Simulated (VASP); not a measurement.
A run of VASP 6.6.1:

Contents of INCAR:

```
PREC = Accurate ; ENCUT = 520
EDIFF = 1E-6 ; ISMEAR = -1
SIGMA = 0.1 ; LREAL = False
LASPH = True ; NELM = 60
ALGO = Normal ; ISIF = 2
LWAVE = False ; LCHARG = True
GGA = PS ; LELF = True
LVHAR = True ; NBANDS = 11
```

The input KPOINTS:

```
Automatic mesh
0
Gamma
  16 16 10
```

POSCAR

```
C
1.0
    2.1211785900     -1.2176454000      0.0000000000
    2.1334614100      1.2389186000      0.0000000000
   -1.3790700000     -0.0068953500      3.5028300000
C
2
Direct
    0.8333560000      0.8333560000      0.0000930000
    0.1666440000      0.1666440000      0.9999070000
```

Potentials or basis: VASP PAW PBE potentials, release 64 (C).

Run with:

```console
$ cat potpaw_PBE.64/C/POTCAR > POTCAR
$ mpirun -np 1 vasp_std > vasp.out
```

Hardware: 1 thread of Oxide Virtual Turin-like Processor, with other jobs on the host.

Q: Estimate the wall time of this run.

A: It took 95 s on 1 thread of Oxide Virtual Turin-like Processor, with other jobs on the host, peak memory 0.26 GiB. Counts: scf iterations 11, k points 1284.
